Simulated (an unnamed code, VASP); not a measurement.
**Sn2Bi2O in VASP and in the unnamed code**

```xyz
5
Lattice="5.0622 0.0000 -0.0671 0.0000 5.8585 0.0000 -0.5700 0.0000 5.0599" Properties=species:S:1:pos:R:3 pbc="T T T"
Sn    3.7466    0.0000    1.3322
Sn    0.9477    0.0000    3.8804
Bi    0.0413    2.9293    2.3488
Bi    2.3230    2.9293    0.2812
O     4.1721    0.0000    4.6396
```

Change from the starting cell: the structure that the rattled cell fell into.

Alike in both runs: functional PBE; k mesh 6 × 6 × 6; occupations gaussian, width 0.1 eV; no spin polarisation.

The unnamed code relaxed the structure, and its values are those at the end. VASP's run is a single point on that final structure, the one shown.

|  | VASP | unnamed code |
| --- | --- | --- |
| version | VASP 6.6.1 | unnamed code |
| potentials or method | VASP PAW PBE potentials, release 64 (Sn_d, Bi_d, O) | scalar-relativistic, plane waves, PAW |
| plane-wave cutoff (eV) | 520 | 420 |
| valence electrons in the cell | 64 | 64 |

The unnamed code gave:

* gap on the k mesh at the Fermi level (eV): none
* pressure (GPa): 0.0
* rms of the force components (eV/Å): 0.003

Problem. Which values does VASP return?

Solution. gap on the k mesh at the Fermi level (eV): none; pressure (GPa): 0.0; rms of the force components (eV/Å): 0.026.

A gap of «none» marks a metal or a gap that the smearing closes. The functional is the same, so the differences come from potentials, cutoffs and numerics.

Neither program's run includes spin-orbit coupling.

How long it took:

- unnamed code: 132 s of wall time on 1 thread of an AMD EPYC 9R45 (Zen 5), started by `dft run input.yaml --threads 1 --pin off --max-ram 2560MiB --backend cpu --events-out ev --progress --plain --runs-dir out`.

Each run was timed once on a host shared with other jobs, which can slow it. The unnamed code's time covers its whole relaxation, of 7 steps. The unnamed code was a development build. These times show the scale of the cost.
